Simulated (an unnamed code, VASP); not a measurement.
One calculation of TiAl3, two programs

```
CELL_PARAMETERS angstrom
-1.90767 1.90767 4.27637
1.90767 -1.90767 4.27637
1.90767 1.90767 -4.27637
ATOMIC_POSITIONS crystal
Ti 0.00000 0.00000 0.00000
Al 0.50000 0.50000 0.00000
Al 0.75000 0.25000 0.50000
Al 0.25000 0.75000 0.50000
```

Alike in both runs: functional PBEsol; k mesh 14 × 14 × 14; occupations gaussian, width 0.1 eV; no spin polarisation.

The unnamed code relaxed the structure, and its values are those at the end. VASP's run is a single point on that final structure, the one shown.

|  | VASP | unnamed code |
| --- | --- | --- |
| version | VASP 6.6.1 | unnamed code |
| potentials or method | VASP PAW PBE potentials, release 64 (Ti_sv, Al) | scalar-relativistic, plane waves, PAW |
| plane-wave cutoff (eV) | 520 | 420 |
| valence electrons in the cell | 21 | 21 |

```tsv
	VASP	unnamed code	unnamed code less VASP
gap on the k mesh at the Fermi level (eV)	none	none	-
pressure (GPa)	0.1	0.0	-0.07
```

VASP's potentials were made for PBE, not for PBEsol, and the unnamed code warns of the same on its side. A gap of «none» marks a metal or a gap that the smearing closes.

Run times:

- unnamed code: 13 s of wall time on 5 threads of an Intel Xeon at 2.3 GHz, started by `dft run input.yaml --threads 5 --pin off --max-ram 6144MiB --backend cpu --events-out ev --progress --plain --runs-dir out`.

Each time is that of a single run on a host shared with other jobs, which can slow it. The unnamed code's time covers its whole relaxation, of 4 steps. The unnamed code was a development build.
